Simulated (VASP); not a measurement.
A run of VASP 6.6.1 is set up as follows.

Contents of INCAR:

```
PREC = Accurate
ENCUT = 400
EDIFF = 1E-6
ISMEAR = 0
SIGMA = 0.2182
LREAL = F
LASPH = T
NELM = 120
ALGO = Normal
ISIF = 2
LWAVE = F
LCHARG = F
GGA = PE
NELECT = 91.0
NBANDS = 56
GGA_COMPAT = F
```

Contents of KPOINTS:

```
Automatic mesh
0
Gamma
  4 3 3
  0.5 0.5 0
```

POSCAR

```
Sn4As2Pt2S
1.0
    4.5797660000      0.0272480000     -0.0044750000
    2.2557430000     -5.7720130000      0.0050740000
    0.0074700000      0.0097400000     -7.6274270000
Sn As Pt S
4 2 2 1
Direct
    0.1270400000      0.7326550000      0.9792010000
    0.8885730000      0.2550420000      0.4688000000
    0.8662240000      0.2936230000      0.0321460000
    0.0997740000      0.7167650000      0.5296450000
    0.4145660000      0.1696980000      0.7656460000
    0.6202110000      0.8253070000      0.2315940000
    0.6918940000      0.6088260000      0.7280390000
    0.2864630000      0.4314280000      0.2539610000
    0.4950170000      0.0939740000      0.4639880000
```

Potentials or basis: VASP PAW PBE potentials, release 64 (Sn_d, As, Pt, S).

Command:

```sh
$ cat potpaw_PBE.64/Sn_d/POTCAR potpaw_PBE.64/As/POTCAR potpaw_PBE.64/Pt/POTCAR potpaw_PBE.64/S/POTCAR > POTCAR
$ mpirun -np 1 vasp_std > vasp.out
```

**Question.** Estimate the largest force.

**Answer.** 2.821 eV/Å.

Forces in eV/Å, atoms in the order of the input:
```
Sn   0.181 -0.197  0.555
Sn   1.445 -2.381 -0.445
Sn  -0.252 -0.046  0.359
Sn   0.801  0.348 -0.686
As   0.039  0.140 -1.065
As  -0.039  0.996  0.777
Pt  -0.462  0.262 -0.525
Pt   0.009  0.304  0.505
S   -1.723  0.576  0.526
```

Caveat: the k points lie up to 0.37 Å⁻¹ apart, too coarse for converged energies and pressures of a metal; the cell carries a net charge on a neutralising background, which shifts energy and pressure.

The PBE single point behind this (9 atoms in its input) took 2.8 min of wall time on one MPI rank of Intel Xeon 8481C. The host was shared with other jobs.
